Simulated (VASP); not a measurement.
# Te2Mo in VASP: further runs

Aim: see how the results for Te2Mo move with the level of theory and the settings. Levels: LDA, b88 exchange, pbe correlation, BLYP+D3(BJ), PBE. Tasks: single point.

Program: VASP 6.6.1. These are calculated values, not measurements. Logs are shortened: lines on timing, memory, paths and dates and some standing lists are left out, and cuts for length are marked.

**1. The cell of the first run**

The cell holds a slab with vacuum, 6 atoms: a = 6.404 Å, b = 3.503 Å, c = 36.416 Å, α = 90.00°, β = 90.14°, γ = 90.00°.

**2. Single point, LDA**

INCAR reads:

```
PREC     = Accurate       # precision mode
ENCUT    = 520            # plane-wave cutoff, eV
EDIFF    = 1E-7           # SCF threshold, eV
ISMEAR   = -1             # smearing method
SIGMA    = 0.05           # smearing width, eV
LREAL    = False          # projectors in reciprocal space
LASPH    = True           # aspherical terms in the spheres
NELM     = 80             # most SCF steps
ALGO     = Normal         # electronic algorithm
ISIF     = 2              # what is computed and relaxed
LWAVE    = False          # write WAVECAR
LCHARG   = True           # write CHGCAR
GGA      = CA             # functional
LELF     = True           # ELF
LVHAR    = True         
NBANDS   = 35             # bands
```

KPOINTS reads:

```
Automatic mesh
0
Gamma
  4 8 1
```

POSCAR reads:

```
Te2Mo
1.0
    6.4037401044      0.0000000000      0.0000000000
    0.0000000000      3.5034527586      0.0000000000
   -0.0863090623      0.0000000000     36.4154728842
Te Mo
4 2
Direct
    0.4292511000      0.7500000000      0.5407035800
    0.5707489000      0.2500000000      0.4592964200
    0.9208478700      0.2500000000      0.5565273200
    0.0791521300      0.7500000000      0.4434726800
    0.1813475600      0.2500000000      0.4974653700
    0.8186524400      0.7500000000      0.5025346300
```

Potentials or basis: VASP PAW LDA potentials, release 64 (Te, Mo_sv).

Command:

```
> cat potpaw_LDA.64/Te/POTCAR potpaw_LDA.64/Mo_sv/POTCAR > POTCAR
> mpirun -np 1 vasp_std > vasp.out
```

OUTCAR:

```text
PREC = Accurate
   ENCUT = 520
   EDIFF = 1E-7
   ISMEAR = -1
   LREAL = False
   LASPH = True
   NELM = 80
   ISIF = 2
   GGA = CA

 ion  position               nearest neighbor table
   1  0.429  0.750  0.541-   5 2.84   5 2.84   6 2.86   2 3.56   2 3.56   3 3.65   3 3.65
   2  0.571  0.250  0.459-   6 2.84   6 2.84   5 2.86   1 3.56   1 3.56   4 3.65   4 3.65
   3  0.921  0.250  0.557-   6 2.71   6 2.71   5 2.73   1 3.65   1 3.65
   4  0.079  0.750  0.443-   5 2.71   5 2.71   6 2.73   2 3.65   2 3.65
   5  0.181  0.250  0.497-   4 2.71   4 2.71   3 2.73   1 2.84   1 2.84   2 2.86   6 2.92   6 2.92

   6  0.819  0.750  0.503-   3 2.71   3 2.71   4 2.73   2 2.84   2 2.84   1 2.86   5 2.92   5 2.92

  LATTYP: Found a simple monoclinic cell.
 ALAT       =     6.4037401044
 B/A-ratio  =     0.5470947761
 C/A-ratio  =     5.6866104139
 COS(beta)  =    -0.0023701139

  Lattice vectors:

 A1 = (   6.4037401044,   0.0000000000,   0.0000000000)
 A2 = (   0.0000000000,   3.5034527586,   0.0000000000)
 A3 = (  -0.0863090623,   0.0000000000,  36.4154728842)

Analysis of symmetry for initial positions (statically):
=====================================================================
 Subroutine PRICEL returns:
 Original cell was already a primitive cell.

 Routine SETGRP: Setting up the symmetry group for a
 simple monoclinic supercell.

 Subroutine GETGRP returns: Found  4 space group operations
 (whereof  2 operations were pure point group operations)
 out of a pool of  4 trial point group operations.

The static configuration has the point symmetry S_2 .
 The point group associated with its full space group is C_2h.

Analysis of symmetry for dynamics (positions and initial velocities):
=====================================================================
 Subroutine PRICEL returns:
 Original cell was already a primitive cell.

 Routine SETGRP: Setting up the symmetry group for a
 simple monoclinic supercell.

 Subroutine GETGRP returns: Found  4 space group operations
 (whereof  2 operations were pure point group operations)
 out of a pool of  4 trial point group operations.

The dynamic configuration has the point symmetry S_2 .
 The point group associated with its full space group is C_2h.

 Subroutine INISYM returns: Found  4 space group operations
 (whereof  2 operations are pure point group operations),
 and found     1 'primitive' translations

----------------------------------------------------------------------------------------

                                     Primitive cell

  volume of cell :     816.9885

  direct lattice vectors                    reciprocal lattice vectors
     6.403740104  0.000000000  0.000000000     0.156158742  0.000000000  0.000370115
     0.000000000  3.503452759  0.000000000     0.000000000  0.285432706  0.000000000
    -0.086309062  0.000000000 36.415472884     0.000000000  0.000000000  0.027460854

  length of vectors
     6.403740104  3.503452759 36.415575165     0.156159181  0.285432706  0.027460854

  position of ions in fractional coordinates (direct lattice)
     0.429251100  0.750000000  0.540703580
     0.570748900  0.250000000  0.459296420
     0.920847870  0.250000000  0.556527320
     0.079152130  0.750000000  0.443472680
     0.181347560  0.250000000  0.497465370
     0.818652440  0.750000000  0.502534630

  ion indices of the primitive-cell ions
   primitive index   ion index
                 1           1
                 2           2
                 3           3
                 4           4
                 5           5
                 6           6

----------------------------------------------------------------------------------------

 KPOINTS: Automatic mesh

Automatic generation of k-mesh.
 Grid dimensions read from file:
 generate k-points for:    4    8    1

 Generating k-lattice:

  Cartesian coordinates                     Fractional coordinates (reciprocal lattice)
     0.039039686  0.000000000  0.000092529     0.250000000  0.000000000  0.000000000
     0.000000000  0.035679088  0.000000000     0.000000000  0.125000000  0.000000000
     0.000000000  0.000000000  0.027460854     0.000000000  0.000000000  1.000000000

  Length of vectors
     0.039039795  0.035679088  0.027460854

  Shift w.r.t. Gamma in fractional coordinates (k-lattice)
     0.000000000  0.000000000  0.000000000

 Subroutine IBZKPT returns following result:
 ===========================================

 Found     15 irreducible k-points:

 Following reciprocal coordinates:
            Coordinates               Weight
  0.000000  0.000000  0.000000      1.000000
  0.250000  0.000000  0.000000      2.000000
  0.500000  0.000000  0.000000      1.000000
  0.000000  0.125000  0.000000      2.000000
  0.250000  0.125000  0.000000      4.000000
  0.500000  0.125000  0.000000      2.000000
  0.000000  0.250000  0.000000      2.000000
  0.250000  0.250000  0.000000      4.000000
  0.500000  0.250000  0.000000      2.000000
  0.000000  0.375000  0.000000      2.000000
  0.250000  0.375000  0.000000      4.000000
  0.500000  0.375000  0.000000      2.000000
  0.000000  0.500000  0.000000      1.000000
  0.250000  0.500000  0.000000      2.000000
  0.500000  0.500000  0.000000      1.000000
   k-points           NKPTS =     15   k-points in BZ     NKDIM =     15   number of bands    NBANDS=     35
   number of dos      NEDOS =    301   number of ions     NIONS =      6
   total plane-waves  NPLWV = 376320
   dimension x,y,z NGX =    48 NGY =   28 NGZ =  280
   dimension x,y,z NGXF=    96 NGYF=   56 NGZF=  560
   ions per type =               4   2
   NGX,Y,Z   is equivalent  to a cutoff of  12.46, 13.29, 12.78 a.u.
   NGXF,Y,Z  is equivalent  to a cutoff of  24.92, 26.57, 25.57 a.u.
 SYSTEM =  unknown system
   PREC   = accura    normal or accurate (medium, high low for compatibility)
   ISTART =      0    job   : 0-new  1-cont  2-samecut
   ICHARG =      2    charge: 1-file 2-atom 10-const
   ISPIN  =      1    spin polarized calculation?
   LNONCOLLINEAR =      F non collinear calculations
   LSORBIT =      F    spin-orbit coupling
   LASPH  =      T    aspherical Exc in radial PAW
   ENCUT  =  520.0 eV  38.22 Ry    6.18 a.u.  11.91  6.51 67.71*2*pi/ulx,y,z
   NELM   =     80;   NELMIN=  2; NELMDL= -5     # of ELM steps
   EDIFF  = 0.1E-06   stopping-criterion for ELM
   LREAL  =      F    real-space projection
   EDIFFG = 0.1E-05   stopping-criterion for IOM
   NSW    =      0    number of steps for IOM
   IBRION =     -1    ionic relax: 0-MD 1-quasi-New 2-CG
   NFREE  =      0    steps in history (QN), initial steepest desc. (CG)
   ISIF   =      2    stress and relaxation
   ISYM   =      2    0-nonsym 1-usesym 2-fastsym
   POTIM  = 0.5000    time-step for ionic-motion
   TEBEG  =    0.0;   TEEND  =   0.0 temperature during run
   PSTRESS=    0.0 pullay stress
   NELECT =      52.0000    total number of electrons
   NUPDOWN=      -1.0000    fix difference up-down
   EMIN   =  10.00;   EMAX   =-10.00  energy-range for DOS
   EFERMI =   0.00;   METHOD = LEGACY
   ISMEAR =    -1;   SIGMA  =   0.05  broadening in eV -4-tet -1-fermi 0-gaus
   EFERMI_NEDOS =   21; number of points for ismear=-14 and -15
   IALGO  =     38    algorithm
   IMIX   =      4    mixing-type and parameters
     AMIX     =   0.40;   BMIX     =  1.00
     AMIX_MAG =   1.60;   BMIX_MAG =  1.00
  volume/ion in A,a.u.               =     136.16       918.89
  Fermi-wavevector in a.u.,A,eV,Ry     =   0.653638  1.235197  5.812989  0.427243
  Thomas-Fermi vector in A             =   1.723942
   LORBIT       =      0    0 simple, 1 ext, 2 COOP (PROOUT), +10 PAW based schemes
   GGA     = CA    functional components
   LHFCALC =     F    Hartree Fock is set to
   AEXX    =    0.0000 exact exchange contribution
   IVDW    =     0    specifies the selected vdW correction
   LEPSILON=     F    determine dielectric tensor
   LRPA    =     F    only Hartree local field effects (RPA)
 non-spin polarized calculation
  energy-cutoff  :      520.00
  volume of cell :      816.99
 maximum number of plane-waves:     22075
 NGX is ok and might be reduce to    48

 number of electron      52.0000003 magnetization

 Free energy of the ion-electron system (eV)
  ---------------------------------------------------
  ext. energy  EPLUGINS =         0.00000000
  ---------------------------------------------------
  free energy    TOTEN  =       -40.63213062 eV

  energy without entropy =      -40.62321846  energy(sigma->0) =      -40.62767454

 E-fermi :  -2.5138     XC(G=0):  -2.3220

 val. band max:       -2.6582059658   @ k =   0.0000   0.1250   0.0000
 cond. band min:      -2.5087678177   @ k =   0.0000   0.1250   0.0000
 fundamental gap:      0.1494381481
 Fermi energy:        -2.5138465720

 k-point     1 :       0.0000    0.0000    0.0000
  band No.  band energies     occupation
      1     -63.1828      2.00000
      2     -63.1286      2.00000
      3     -37.5981      2.00000
      4     -37.5554      2.00000
      5     -37.4949      2.00000
      6     -37.4005      2.00000
[... 27 lines left out ...]
     34       0.8015      0.00000
     35       1.5342      0.00000

 k-point     2 :       0.2500    0.0000    0.0000
  band No.  band energies     occupation
      1     -63.1827      2.00000
      2     -63.1287      2.00000
      3     -37.5948      2.00000
      4     -37.5550      2.00000
      5     -37.4951      2.00000
      6     -37.4009      2.00000
[... 27 lines left out ...]
     34       0.9704      0.00000
     35       1.7002      0.00000

 k-point     3 :       0.5000    0.0000    0.0000
  band No.  band energies     occupation
      1     -63.1826      2.00000
      2     -63.1288      2.00000
      3     -37.5915      2.00000
      4     -37.5547      2.00000
      5     -37.4954      2.00000
      6     -37.4012      2.00000
[... 27 lines left out ...]
     34       1.0630      0.00000
     35       2.0673      0.00000
[... 381 lines left out ...]
 k-point    14 :       0.2500    0.5000    0.0000
  band No.  band energies     occupation
      1     -63.1504      2.00000
      2     -63.1504      2.00000
      3     -37.6541      2.00000
      4     -37.6541      2.00000
      5     -37.4511      2.00000
      6     -37.4511      2.00000
[... 27 lines left out ...]
     34       0.9106      0.00000
     35       2.4310      0.00000

 k-point    15 :       0.5000    0.5000    0.0000
  band No.  band energies     occupation
      1     -63.1504      2.00000
      2     -63.1504      2.00000
      3     -37.6556      2.00000
      4     -37.6556      2.00000
      5     -37.4506      2.00000
      6     -37.4506      2.00000
[... 27 lines left out ...]
     34       0.8425      0.00000
     35       1.9217      0.00000

------------------------ aborting loop because EDIFF is reached ----------------------------------------

  FORCE on cell =-STRESS in cart. coord.  units (eV):
  Direction    XX          YY          ZZ          XY          YZ          ZX
  --------------------------------------------------------------------------------------
  -------------------------------------------------------------------------------------
  Total       -6.3943828     -6.6719213     -4.6431876      0.0000000      0.0000000      0.0060222
  in kB      -12.5398775    -13.0841519     -9.1056489      0.0000000      0.0000000      0.0118099
  external PRESSURE =     -11.5765594 kB  Pullay stress =       0.0000000 kB

 VOLUME and BASIS-vectors are now :
 -----------------------------------------------------------------------------
  energy-cutoff  :      520.00
  volume of cell :      816.99
      direct lattice vectors                 reciprocal lattice vectors
     6.403740104  0.000000000  0.000000000     0.156158742  0.000000000  0.000370115
     0.000000000  3.503452759  0.000000000     0.000000000  0.285432706  0.000000000
    -0.086309062  0.000000000 36.415472884     0.000000000  0.000000000  0.027460854

 POSITION                                       TOTAL-FORCE (eV/Angst)
 -----------------------------------------------------------------------------------
      2.70214      2.62759     19.68998        -0.009734      0.000000     -0.545272
      3.61529      0.87586     16.72550         0.009734     -0.000000      0.545272
      5.84884      0.87586     20.26621         0.003376      0.000000     -0.730268
      0.46859      2.62759     16.14927        -0.003376     -0.000000      0.730268
      1.11837      0.87586     18.11544        -0.107131     -0.000000     -0.032442
      5.19906      2.62759     18.30004         0.107131     -0.000000      0.032442
 -----------------------------------------------------------------------------------
    total drift:                                0.000000     -0.000000     -0.000000

  FREE ENERGIE OF THE ION-ELECTRON SYSTEM (eV)
  ---------------------------------------------------
  free  energy   TOTEN  =       -40.6321306178 eV

  energy  without entropy=      -40.6232184620  energy(sigma->0) =      -40.62767454
```

Wall time 8.4 min (1 thread of AMD EPYC 9R45 (Zen 5), shared host); peak memory 0.75 GiB.

What came out:

| Property | Result |
| --- | --- |
| Free energy | -40.6321 eV |
| Largest force | 0.730 eV/Å |
| Band gap on the k mesh | zero (bands 26 and 27 overlap by 0.16 eV) |

Forces on the atoms (eV/Å):
```
Te  -0.010  0.000 -0.545
Te   0.010  0.000  0.545
Te   0.003  0.000 -0.730
Te  -0.003  0.000  0.730
Mo  -0.107  0.000 -0.032
Mo   0.107  0.000  0.032
```

Caveat: there is no dipole correction, which matters where the two faces differ; spin-orbit coupling is left out, which moves the levels of the heavy elements.

**3. Single point, LDA**

This run uses another cell than the first one.

INCAR reads:

```
SYSTEM = Te2Mo
PREC = Accurate ; ENCUT = 520
EDIFF = 1E-6 ; ISMEAR = -1
SIGMA = 0.05 ; LREAL = .False.
LASPH = .True. ; NELM = 100
ALGO = Normal ; ISIF = 2
LWAVE = .False. ; LCHARG = .False.
GGA = CA ; NBANDS = 35
```

KPOINTS reads:

```
regular mesh
0
Gamma
  4 8 1
  0 0 0
```

POSCAR: that of step 2 with these lines changed.

```diff
@@ -2,5 +2,5 @@
 1.0
-    6.4037401044      0.0000000000      0.0000000000
-    0.0000000000      3.5034527586      0.0000000000
-   -0.0863090623      0.0000000000     36.4154728842
+    6.4453239976      0.0000000000      0.0000000000
+    0.0000000000      3.5262030893      0.0000000000
+   -0.0868695265      0.0000000000     36.6519436197
 Te Mo
```

Potentials or basis: VASP PAW LDA potentials, release 64 (Te, Mo_sv).

Command:

```
> cat potpaw_LDA.64/Te/POTCAR potpaw_LDA.64/Mo_sv/POTCAR > POTCAR
> mpirun -np 1 vasp_std > vasp.out
```

It took 8.9 min on 1 thread of AMD EPYC 9R45 (Zen 5), shared host; peak memory 0.75 GiB.

Results (log left out):

* Free energy: -40.5025 eV
* Largest force: 1.006 eV/Å
* Band gap on the k mesh: zero (bands 26 and 27 overlap by 0.15 eV)

Forces on the atoms (eV/Å):
```
Te  -0.029  0.000 -0.703
Te   0.029  0.000  0.703
Te   0.010  0.000 -1.006
Te  -0.010  0.000  1.006
Mo  -0.169  0.000 -0.052
Mo   0.169  0.000  0.052
```

Levels at points of the mesh, in eV from the Fermi level:
```csv
k point,band 22,band 23,band 24,band 25,band 26,band 27,band 28,band 29,band 30,band 31
"(0.00, 0.00, 0.00)",-1.23,-0.86,-0.56,-0.27,0.15,0.62,1.02,1.64,2.05,2.12
"(0.50, 0.00, 0.00)",-1.24,-1.16,-0.75,-0.71,-0.62,0.12,0.99,1.42,1.71,2.68
"(0.00, 0.50, 0.00)",-2.41,-1.51,-1.51,-1.31,-1.31,1.11,1.11,1.38,1.38,1.94
"(0.50, 0.50, 0.00)",-2.14,-1.62,-1.62,-0.78,-0.78,1.02,1.02,1.84,1.84,2.21
```

Caveat: there is no dipole correction, which matters where the two faces differ; spin-orbit coupling is left out, which moves the levels of the heavy elements.

**4. Single point, b88 exchange, pbe correlation**

This run uses another cell than the first one.

INCAR reads:

```
SYSTEM = Te2Mo
PREC = Accurate
ENCUT = 500
EDIFF = 1E-6
ISMEAR = -1
SIGMA = 0.05
LREAL = .False.
LASPH = .True.
NELM = 300
ALGO = All
ISIF = 2
LWAVE = .False.
LCHARG = .False.
GGA = LIBXC
LIBXC1 = GGA_X_B88
LIBXC2 = GGA_C_PBE
NBANDS = 35
GGA_COMPAT = .False.
ISEARCH = 1
KPAR = 4
```

KPOINTS reads:

```
Automatic mesh
0
Gamma
  4 8 1
  0 0 0
```

POSCAR: that of step 3 with these lines changed.

```diff
@@ -2,5 +2,5 @@
 1.0
-    6.4453239976      0.0000000000      0.0000000000
-    0.0000000000      3.5262030893      0.0000000000
-   -0.0868695265      0.0000000000     36.6519436197
+    6.3616090156      0.0000000000      0.0000000000
+    0.0000000000      3.4804030600      0.0000000000
+   -0.0857412231      0.0000000000     36.1758904685
 Te Mo
```

Potentials or basis: VASP PAW PBE potentials, release 64 (Te, Mo_sv).

Command:

```
> cat potpaw_PBE.64/Te/POTCAR potpaw_PBE.64/Mo_sv/POTCAR > POTCAR
> mpirun -np 4 vasp_std > vasp.out
```

It took 31 min on 4 MPI ranks of Intel Xeon Platinum 8259CL at 2.50GHz (Skylake/Cascade Lake), shared host; peak memory 1.2 GiB.

The run converged. Its results:

| Property | Result |
| --- | --- |
| Free energy | -35.2343 eV |
| Largest force | 0.243 eV/Å |
| Band gap on the k mesh | zero (bands 26 and 27 overlap by 0.17 eV) |

Forces in eV/Å, atoms in the order of the input:
```
Te   0.044  0.000  0.074
Te  -0.044  0.000 -0.074
Te  -0.020  0.000  0.242
Te   0.020  0.000 -0.242
Mo   0.088  0.000  0.003
Mo  -0.088  0.000 -0.003
```

Levels at points of the mesh, in eV from the Fermi level:
| k point | band 23 | band 24 | band 25 | band 26 | band 27 | band 28 | band 29 | band 30 |
| --- | --- | --- | --- | --- | --- | --- | --- | --- |
| (0.00, 0.00, 0.00) | -0.93 | -0.59 | -0.29 | 0.17 | 0.68 | 0.78 | 0.76 | 1.07 |
| (0.50, 0.00, 0.00) | -1.24 | -0.79 | -0.77 | -0.65 | 0.12 | 1.08 | 1.75 | 1.49 |
| (0.00, 0.50, 0.00) | -1.59 | -1.59 | -1.38 | -1.38 | 1.18 | 1.18 | 1.45 | 1.45 |
| (0.50, 0.50, 0.00) | -1.70 | -1.70 | -0.83 | -0.83 | 1.10 | 1.10 | 1.91 | 1.91 |

Caveat: there is no dipole correction, which matters where the two faces differ; the PAW data sets were made with another functional, which shifts forces and pressure a little; spin-orbit coupling is left out, which moves the levels of the heavy elements.

(Continued in part 2 of 2.)

The gap in the log of VASP goes by the Fermi energy; the results here count the filled bands.